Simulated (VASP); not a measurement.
Here is a VASP 6.6.1 calculation.

File INCAR:

```
  PREC = Accurate
  ENCUT = 520
  EDIFF = 1E-6
  ISMEAR = -1
  SIGMA = 0.05
  LREAL = Auto
  LASPH = True
  NELM = 120
  ALGO = Normal
  ISIF = 2
  LWAVE = False
  LCHARG = True
  GGA = PE
  IVDW = 12
  LELF = True
  LVHAR = True
  NBANDS = 128
  NELECT = 208.0
  GGA_COMPAT = False
```

Contents of KPOINTS:

```
regular mesh
0
Gamma
  1 1 1
```

Contents of POSCAR:

```
Zn8H15O16
1.0
   -4.9709180000     -5.2956960000      0.0000000000
    4.9709180000     -5.2956960000      0.0000000000
    0.0000000000      0.0000000000      8.2699370000
Zn H O
8 15 16
Direct
    0.9427258749      0.9113835755      0.8803452795
    0.8152692628      0.3502243758      0.3806437703
    0.1273240184      0.5684296653      0.1275342243
    0.1808505903      0.1314029832      0.6435115527
    0.4782999784      0.4051344182      0.8645652319
    0.3065025582      0.8398245724      0.3629894641
    0.5863632047      0.0678473089      0.1103998737
    0.6663603701      0.7344564441      0.6112984899
    0.7709850138      0.4562946488      0.7433551187
    1.0010083790      0.8597668619      0.2891194939
    0.1362811404      0.2612681147      0.2875959031
    0.1586144419      0.4288059840      0.7348544493
    0.8632170104      0.6631734772      0.3764115736
    0.9495831350      0.6191813862      0.8502120391
    0.3435366760      0.6485708770      0.6073202251
    0.9225900865      0.1306236932      0.1265789570
    0.2877252200      0.9281300708      0.8133193760
    0.5090819634      0.3357739346      0.2675352908
    0.6122323173      0.7471168598      0.2541978252
    0.6162203955      0.0849905502      0.7960399215
    0.3443247043      0.1636538504      0.3989389520
    0.8255921897      0.1581500795      0.6464982744
    0.4825359753      0.6056118338      0.0951760576
    0.7408310487      0.6197266571      0.3856861304
    1.0356237262      0.6673818844      0.9252912084
    0.8881852279      0.2732485100      0.6139708199
    0.4179040425      0.4943084410      0.0853331773
    0.6815843764      0.5426361982      0.7926299801
    0.0717332263      0.7480268204      0.2985754305
    0.0519514276      0.3277153811      0.2132422532
    0.2644303375      0.3559224924      0.7203561527
    0.2288876096      0.1117663857      0.4052993390
    0.5176445480      0.1251415938      0.8802122676
    0.3971507772      0.7759339316      0.5767758569
    0.8565884322      0.0228993631      0.0787309504
    0.1714600803      1.0058733618      0.8387246481
    0.5912986687      0.2400556991      0.2927591831
    0.5166900613      0.8059122935      0.1834959565
    0.7750601099      0.9411260156      0.6946969487
```

Potentials or basis: VASP PAW PBE potentials, release 64 (Zn, H, O).

The run is started by

```console
$ cat potpaw_PBE.64/Zn/POTCAR potpaw_PBE.64/H/POTCAR potpaw_PBE.64/O/POTCAR > POTCAR
$ mpirun -np 1 vasp_gam > vasp.out
```

(1) Estimate the dispersion energy per atom.

(2) Predict the largest force.

Results:

(1) -0.091 eV.

(2) 4.248 eV/Å.

Caveat: the k points lie up to 0.87 Å⁻¹ apart, too coarse for converged energies, forces and pressures; the cell carries a net charge on a neutralising background, which shifts energy and pressure.

Timing: the PBE+D3(BJ) single point behind this (39 atoms in its input) took 4.4 min (wall time) on one MPI rank of Intel Xeon (Emerald Rapids). The host was shared with other jobs, which can slow a run.
